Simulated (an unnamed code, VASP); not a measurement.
One calculation of C4N, two programs

Contents of INCAR:

```
PREC = Accurate ; ENCUT = 600
EDIFF = 1E-6 ; ISMEAR = 0
SIGMA = 0.1 ; LREAL = F
LASPH = T ; NELM = 100
ALGO = Normal ; ISIF = 3
LWAVE = F ; LCHARG = F
GGA = PE ; IVDW = 12
IBRION = 2 ; NSW = 90
EDIFFG = -0.04
```

KPOINTS

```
regular mesh
0
Gamma
  6 6 6
```

POSCAR

```
C4N
1.0
   -2.4513989900      2.4513989900      2.4513989900
    2.4513989900     -2.4513989900      2.4513989900
    2.4513989900      2.4513989900     -2.4513989900
C N
4 1
Direct
    0.0000000000      0.0000000000      0.5000000000
    0.5000000000      0.0000000000      0.0000000000
    0.5000000000      0.5000000000      0.5000000000
    0.0000000000      0.5000000000      0.0000000000
    0.0000000000      0.0000000000      0.0000000000
```

Input for the unnamed code:

```yaml
crystal:
  lattice:
    - [-2.45139899, 2.45139899, 2.45139899]
    - [2.45139899, -2.45139899, 2.45139899]
    - [2.45139899, 2.45139899, -2.45139899]
  atoms:
    - { symbol: C, position: [0.0, 0.0, 0.5] }
    - { symbol: C, position: [0.5, 0.0, 0.0] }
    - { symbol: C, position: [0.5, 0.5, 0.5] }
    - { symbol: C, position: [0.0, 0.5, 0.0] }
    - { symbol: "N", position: [0.0, 0.0, 0.0] }
basis:
  ecutwfc: 420
kpoints:
  mp_grid: { grid: [6, 6, 6] }
hamiltonian:
  xc: pbe
  dispersion: d3bj
scf:
  occupations: { method: gaussian, width: 0.1 }
  lower_state_search: "off"
output:
  forces: true
  stress: true
  eigenvalues: true
relax:
  adjacent_minimum: "off"
  f_tol: 0.04
  max_steps: 70
  cell: { stress_tol: 0.4 }
```

Change from the starting cell: species swapped into the NiHg4 type (Im-3m, No. 229).

Alike in both runs: task relaxation of cell and atoms; functional PBE; dispersion D3(BJ); k mesh 6 × 6 × 6; occupations gaussian, width 0.1 eV; no spin polarisation.

|  | VASP | unnamed code |
| --- | --- | --- |
| version | VASP 6.6.1 | unnamed code |
| potentials or method | VASP PAW PBE potentials, release 64 (C, N), cutoff 600 eV | scalar-relativistic, plane waves, PAW |
| valence electrons in the cell | 21 | 21 |

|  | VASP | unnamed code | unnamed code less VASP |
| --- | --- | --- | --- |
| gap on the k mesh at the Fermi level, each at its own relaxed structure (eV) | none | none | - |
| relaxed volume (Å³/atom) | 7.64 | 7.64 | +0.001 |
| relaxed cell length with the largest relative difference (Å) | 3.674 | 3.674 | +0.0002 |

A gap of «none» marks a metal or a gap that the smearing closes. The unnamed code's warnings: dispersion switch in reach, relaxed geometry near dispersion switch.

Noted on VASP's run: the volume moved by over 15 %.

Cost of the runs:

- unnamed code: 4.8 s of wall time on 1 thread of an AMD EPYC 9R45 (Zen 5), started by `dft run input.yaml --threads 1 --pin off --max-ram 2560MiB --backend cpu --events-out ev --progress --plain --runs-dir out`.

Each run was timed once on a host shared with other jobs, which can slow it. The unnamed code's time covers its whole relaxation, of 11 steps. The unnamed code was a development build. These times show the scale of the cost.
